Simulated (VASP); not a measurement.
# Hf (Fm-3m) in VASP: single point with LDA

Aim: the single point of Hf with LDA.

Everything below comes from runs of VASP 6.6.1. Logs are shortened: lines on timing, memory, paths and dates and some standing lists are left out, and cuts for length are marked.

### 1 The cell of the first run

Symmetry: Fm-3m, No. 225, cubic system. Conventional cell: a = 4.361 Å, b = 4.361 Å, c = 4.361 Å, α = 90.00°, β = 90.00°, γ = 90.00°. Within 4.1 Å of Hf (site symmetry m-3m) lie 12 Hf at 3.08 Å.

This isn't the form of Hf at room conditions, which is hcp.

### 2 Single point, LDA, non-collinear spin, zero start, spin-orbit coupling

INCAR

```
PREC = Accurate
ENCUT = 500
EDIFF = 1E-6
ISMEAR = -1
SIGMA = 0.1
LREAL = F
LASPH = T
NELM = 200
ALGO = Normal
ISIF = 2
LWAVE = F
LCHARG = F
MAGMOM = 0 0 0
LORBIT = 11
LSORBIT = T
GGA_COMPAT = F
LORBMOM = T
LMAXMIX = 4
NBANDS = 21
```

KPOINTS

```
regular mesh
0
Gamma
  12 12 12
```

POSCAR

```
Hf
1.0
    0.0000000000      2.1802972769      2.1802972769
    2.1802972769      0.0000000000      2.1802972769
    2.1802972769      2.1802972769      0.0000000000
Hf
1
Direct
    0.0000000000      0.0000000000      0.0000000000
```

Potentials or basis: VASP PAW LDA potentials, release 64 (Hf_pv).

On the command line:

```
$ cat potpaw_LDA.64/Hf_pv/POTCAR > POTCAR
$ mpirun -np 1 vasp_ncl > vasp.out
```

OUTCAR:

```text
PREC = Accurate
   ENCUT = 500
   EDIFF = 1E-6
   ISMEAR = -1
   LREAL = F
   LASPH = T
   NELM = 200
   ISIF = 2
   LORBIT = 11
   LSORBIT = T

 ion  position               nearest neighbor table
   1  0.000  0.000  0.000-

  LATTYP: Found a face centered cubic cell.
 ALAT       =     4.3605945538

  Lattice vectors:

 A1 = (   0.0000000000,   2.1802972769,   2.1802972769)
 A2 = (   2.1802972769,   0.0000000000,   2.1802972769)
 A3 = (   2.1802972769,   2.1802972769,   0.0000000000)

Analysis of symmetry for initial positions (statically):
=====================================================================
 Subroutine PRICEL returns:
 Original cell was already a primitive cell.

 Routine SETGRP: Setting up the symmetry group for a
 face centered cubic supercell.

 Subroutine GETGRP returns: Found 48 space group operations
 (whereof 48 operations were pure point group operations)
 out of a pool of 48 trial point group operations.

The static configuration has the point symmetry O_h .

Analysis of symmetry for dynamics (positions and initial velocities):
=====================================================================
 Subroutine PRICEL returns:
 Original cell was already a primitive cell.

 Routine SETGRP: Setting up the symmetry group for a
 face centered cubic supercell.

 Subroutine GETGRP returns: Found 48 space group operations
 (whereof 48 operations were pure point group operations)
 out of a pool of 48 trial point group operations.

The dynamic configuration has the point symmetry O_h .

Analysis of structural, dynamic, and magnetic symmetry:
=====================================================================
 Subroutine PRICEL returns:
 Original cell was already a primitive cell.

 Routine SETGRP: Setting up the symmetry group for a
 face centered cubic supercell.

 Subroutine GETGRP returns: Found 48 space group operations
 (whereof 48 operations were pure point group operations)
 out of a pool of 48 trial point group operations.

The overall configuration has the point symmetry O_h .

 Subroutine INISYM returns: Found 48 space group operations
 (whereof 48 operations are pure point group operations),
 and found     1 'primitive' translations

----------------------------------------------------------------------------------------

                                     Primitive cell

  volume of cell :      20.7289

  direct lattice vectors                    reciprocal lattice vectors
     0.000000000  2.180297277  2.180297277    -0.229326526  0.229326526  0.229326526
     2.180297277  0.000000000  2.180297277     0.229326526 -0.229326526  0.229326526
     2.180297277  2.180297277  0.000000000     0.229326526  0.229326526 -0.229326526

  length of vectors
     3.083405979  3.083405979  3.083405979     0.397205194  0.397205194  0.397205194

  position of ions in fractional coordinates (direct lattice)
     0.000000000  0.000000000  0.000000000

  ion indices of the primitive-cell ions
   primitive index   ion index
                 1           1

----------------------------------------------------------------------------------------

 KPOINTS: regular mesh

Automatic generation of k-mesh.
 Grid dimensions read from file:
 generate k-points for:   12   12   12

 Generating k-lattice:

  Cartesian coordinates                     Fractional coordinates (reciprocal lattice)
    -0.019110544  0.019110544  0.019110544     0.083333333  0.000000000  0.000000000
     0.019110544 -0.019110544  0.019110544     0.000000000  0.083333333  0.000000000
     0.019110544  0.019110544 -0.019110544     0.000000000  0.000000000  0.083333333

  Length of vectors
     0.033100433  0.033100433  0.033100433

[... 39 lines left out ...]
   dimension x,y,z NGXF=    48 NGYF=   48 NGZF=   48
   ions per type =               1
   NGX,Y,Z   is equivalent  to a cutoff of  12.94, 12.94, 12.94 a.u.
   NGXF,Y,Z  is equivalent  to a cutoff of  25.88, 25.88, 25.88 a.u.
 SYSTEM =  unknown system
   PREC   = accura    normal or accurate (medium, high low for compatibility)
   ISTART =      0    job   : 0-new  1-cont  2-samecut
   ICHARG =      2    charge: 1-file 2-atom 10-const
   ISPIN  =      1    spin polarized calculation?
   LNONCOLLINEAR =      T non collinear calculations
   LSORBIT =      T    spin-orbit coupling
   LASPH  =      T    aspherical Exc in radial PAW
   ENCUT  =  500.0 eV  36.75 Ry    6.06 a.u.   5.62  5.62  5.62*2*pi/ulx,y,z
   NELM   =    200;   NELMIN=  2; NELMDL= -5     # of ELM steps
   EDIFF  = 0.1E-05   stopping-criterion for ELM
   LREAL  =      F    real-space projection
   EDIFFG = 0.1E-04   stopping-criterion for IOM
   NSW    =      0    number of steps for IOM
   IBRION =     -1    ionic relax: 0-MD 1-quasi-New 2-CG
   NFREE  =      0    steps in history (QN), initial steepest desc. (CG)
   ISIF   =      2    stress and relaxation
   ISYM   =      2    0-nonsym 1-usesym 2-fastsym
   POTIM  = 0.5000    time-step for ionic-motion
   TEBEG  =    0.0;   TEEND  =   0.0 temperature during run
   PSTRESS=    0.0 pullay stress
   NELECT =      10.0000    total number of electrons
   NUPDOWN=      -1.0000    fix difference up-down
   EMIN   =  10.00;   EMAX   =-10.00  energy-range for DOS
   EFERMI =   0.00;   METHOD = LEGACY
   ISMEAR =    -1;   SIGMA  =   0.10  broadening in eV -4-tet -1-fermi 0-gaus
   EFERMI_NEDOS =   21; number of points for ismear=-14 and -15
   IALGO  =     38    algorithm
   IMIX   =      4    mixing-type and parameters
     AMIX     =   0.40;   BMIX     =  1.00
     AMIX_MAG =   1.60;   BMIX_MAG =  1.00
  volume/ion in A,a.u.               =      20.73       139.89
  Fermi-wavevector in a.u.,A,eV,Ry     =   1.283953  2.426319 22.429684  1.648535
  Thomas-Fermi vector in A             =   2.416175
   LORBIT       =     11    0 simple, 1 ext, 2 COOP (PROOUT), +10 PAW based schemes
   GGA     = CA    functional components
   LHFCALC =     F    Hartree Fock is set to
   AEXX    =    0.0000 exact exchange contribution
   IVDW    =     0    specifies the selected vdW correction
   LEPSILON=     F    determine dielectric tensor
   LRPA    =     F    only Hartree local field effects (RPA)
  energy-cutoff  :      500.00
  volume of cell :       20.73
 maximum number of plane-waves:      1088
   NGX = 11   NGY = 11   NGZ = 11

 number of electron      10.0000001 magnetization       0.0000000      0.0000000      0.0000000

 number of electron      10.0000001 magnetization      -0.0000000      0.0000000     -0.0000000

 number of electron      10.0000001 magnetization       0.0000000     -0.0000000      0.0000000

 Free energy of the ion-electron system (eV)
  ---------------------------------------------------
  ext. energy  EPLUGINS =         0.00000000
  ---------------------------------------------------
  free energy    TOTEN  =       -11.36951850 eV

  energy without entropy =      -11.32701624  energy(sigma->0) =      -11.34826737

 E-fermi :   5.1734     XC(G=0): -11.8239

 val. band max:        5.1707621607   @ k =   0.1667   0.1667   0.0000
 cond. band min:       5.1942075224   @ k =  -0.3333   0.3333   0.1667
 fundamental gap:      0.0234453616
 Fermi energy:         5.1733510511

 k-point     1 :       0.0000    0.0000    0.0000
  band No.  band energies     occupation
      1     -29.3214      1.00000
      2     -29.3214      1.00000
      3     -22.1571      1.00000
      4     -22.1571      1.00000
      5     -22.1571      1.00000
      6     -22.1571      1.00000
[... 565 lines left out ...]
     20      14.9982      0.00000
     21      17.4998      0.00000

 [... further k-points ...]
[... 5 lines left out ...]
  --------------------------------------------------------------------------------------
  -------------------------------------------------------------------------------------
  Total       -0.0725204     -0.0725204     -0.0725204     -0.0000000      0.0000000      0.0000000
  in kB       -5.6052333     -5.6052333     -5.6052333     -0.0000000      0.0000000      0.0000000
  external PRESSURE =      -5.6052333 kB  Pullay stress =       0.0000000 kB

 VOLUME and BASIS-vectors are now :
 -----------------------------------------------------------------------------
  energy-cutoff  :      500.00
  volume of cell :       20.73
      direct lattice vectors                 reciprocal lattice vectors
     0.000000000  2.180297277  2.180297277    -0.229326526  0.229326526  0.229326526
     2.180297277  0.000000000  2.180297277     0.229326526 -0.229326526  0.229326526
     2.180297277  2.180297277  0.000000000     0.229326526  0.229326526 -0.229326526

 POSITION                                       TOTAL-FORCE (eV/Angst)
 -----------------------------------------------------------------------------------
      0.00000      0.00000      0.00000         0.000000      0.000000      0.000000
 -----------------------------------------------------------------------------------
    total drift:                               -0.000000     -0.000000     -0.000000

  FREE ENERGIE OF THE ION-ELECTRON SYSTEM (eV)
  ---------------------------------------------------
  free  energy   TOTEN  =       -11.3695185050 eV

  energy  without entropy=      -11.3270162394  energy(sigma->0) =      -11.34826737

 orbital moment (x)

 # of ion     p       d       tot
 ----------------------------------------
  1         0.000   0.000   0.000
 ----------------------------------------
            0.000   0.000   0.000

 orbital moment (y)

 # of ion     p       d       tot
 ----------------------------------------
  1        -0.000  -0.000  -0.000
 ----------------------------------------
           -0.000  -0.000  -0.000

 orbital moment (z)

 # of ion     p       d       tot
 ----------------------------------------
  1         0.000   0.000   0.000
 ----------------------------------------
            0.000   0.000   0.000

 Spin-Orbit-Coupling matrix elements

 Ion:    1  E_soc:     -1.4150858
 l=   1
     0.0000000    -0.2276125    -0.2276125
    -0.2276125     0.0000000    -0.2276125
    -0.2276125    -0.2276125     0.0000000
 l=   2
     0.0000000    -0.0017730     0.0000000    -0.0017730    -0.0064621
    -0.0017730     0.0000000    -0.0048466    -0.0017730    -0.0016155
     0.0000000    -0.0048466     0.0000000    -0.0048466     0.0000000
    -0.0017730    -0.0017730    -0.0048466     0.0000000    -0.0016155
    -0.0064621    -0.0016155     0.0000000    -0.0016155     0.0000000
 l=   3
     0.0000000     0.0000000     0.0000000     0.0000000     0.0000000     0.0000000     0.0000000
     0.0000000     0.0000000     0.0000000     0.0000000     0.0000000     0.0000000     0.0000000
     0.0000000     0.0000000     0.0000000     0.0000000     0.0000000     0.0000000     0.0000000
     0.0000000     0.0000000     0.0000000     0.0000000     0.0000000     0.0000000     0.0000000
     0.0000000     0.0000000     0.0000000     0.0000000     0.0000000     0.0000000     0.0000000
     0.0000000     0.0000000     0.0000000     0.0000000     0.0000000     0.0000000     0.0000000
     0.0000000     0.0000000     0.0000000     0.0000000     0.0000000     0.0000000     0.0000000

 total charge

# of ion       s       p       d       tot
------------------------------------------
    1        0.409   6.452   1.706   8.567

 magnetization (x)

# of ion       s       p       d       tot
------------------------------------------
    1        0.000  -0.000  -0.000  -0.000

 magnetization (y)

# of ion       s       p       d       tot
------------------------------------------
    1        0.000  -0.000   0.000   0.000

 magnetization (z)

# of ion       s       p       d       tot
------------------------------------------
    1        0.000  -0.000  -0.000  -0.000
```

Run time: 57 s. Hardware: 1 thread of Intel Xeon 8481C, shared host; peak memory 0.19 GiB.

Results:

```yaml
Free_energy: -11.3695 eV
Pressure: -0.6 GPa
Net_moment: 0.00 μB per cell
Valence_electrons_inside_the_program's_atomic_spheres: Hf 8.57
```

Moments on the atoms (μB; x, y, z):
```
Hf  0.00 0.00 0.00
```
